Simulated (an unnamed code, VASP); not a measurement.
## One calculation of SrWN2, two programs

Contents of INCAR:

```
  PREC = Accurate
  ENCUT = 600
  EDIFF = 1E-6
  ISMEAR = 0
  SIGMA = 0.1
  LREAL = False
  LASPH = True
  NELM = 80
  ALGO = Normal
  ISIF = 3
  LWAVE = False
  LCHARG = False
  GGA = PE
  IBRION = 2
  NSW = 90
  EDIFFG = -0.04
```

File KPOINTS:

```
regular mesh
0
Gamma
  6 6 6
```

File POSCAR:

```
SrWN2
1.0
    1.4696493000      0.8485024200      7.4732507500
   -1.4696493000      0.8485024200      7.4732507500
    0.0000000000     -1.6970048400      7.4732507500
Sr W N
1 1 2
Direct
    0.0000000000      0.0000000000      0.0000000000
    0.5000000000      0.5000000000      0.5000000000
    0.8873343500      0.8873343500      0.8873343500
    0.1126656500      0.1126656500      0.1126656500
```

Input for the unnamed code:

```yaml
crystal:
  lattice:
    - [1.4696493, 0.84850242, 7.47325075]
    - [-1.4696493, 0.84850242, 7.47325075]
    - [0.0, -1.69700484, 7.47325075]
  atoms:
    - { symbol: Sr, position: [0.0, 0.0, 0.0] }
    - { symbol: W, position: [0.5, 0.5, 0.5] }
    - { symbol: "N", position: [0.88733435, 0.88733435, 0.88733435] }
    - { symbol: "N", position: [0.11266565, 0.11266565, 0.11266565] }
basis:
  ecutwfc: 420
kpoints:
  mp_grid: { grid: [6, 6, 6] }
hamiltonian:
  xc: pbe
scf:
  occupations: { method: gaussian, width: 0.1 }
  lower_state_search: "off"
output:
  forces: true
  stress: true
  eigenvalues: true
relax:
  adjacent_minimum: "off"
  f_tol: 0.04
  max_steps: 70
  cell: { stress_tol: 0.4 }
```

Alike in both runs: task relaxation of cell and atoms; functional PBE; k mesh 6 × 6 × 6; occupations gaussian, width 0.1 eV; no spin polarisation.

|  | VASP | unnamed code |
| --- | --- | --- |
| version | VASP 6.6.1 | unnamed code |
| potentials or method | VASP PAW PBE potentials, release 64 (Sr_sv, W_sv, N) | scalar-relativistic, plane waves, PAW |
| plane-wave cutoff (eV) | 600 | 420 |
| valence electrons in the cell | 34 | 34 |

|  | VASP | unnamed code | unnamed code less VASP |
| --- | --- | --- | --- |
| gap on the k mesh at the Fermi level, each at its own relaxed structure (eV) | none | none | - |
| relaxed volume (Å³/atom) | 15.32 | 15.29 | -0.023 |
| relaxed length of the cell vector where the two differ most in proportion (Å) | 7.095 | 7.041 | -0.0539 |

A gap of «none» marks a metal or a gap that the smearing closes.

The k mesh is coarse, so the values compare programs but aren't converged. Spin-orbit coupling is off throughout.

Run times:

|  | unnamed code | VASP |
| --- | --- | --- |
| wall time | 29 s | not given |
| run on | 1 thread | 1 core |
| processor | Intel Xeon at 2.7 GHz | Intel Xeon Platinum 8559C (Emerald Rapids) |
| launch command | `dft run input.yaml --threads 1 --pin off --max-ram 2560MiB --backend cpu --events-out ev --progress --plain --runs-dir out` | `mpirun -np 1 vasp_std > vasp.out` |

Each time is that of a single run on a shared host, so it is rough. The unnamed code's time covers its whole relaxation, of 12 steps. The unnamed code was a development build.
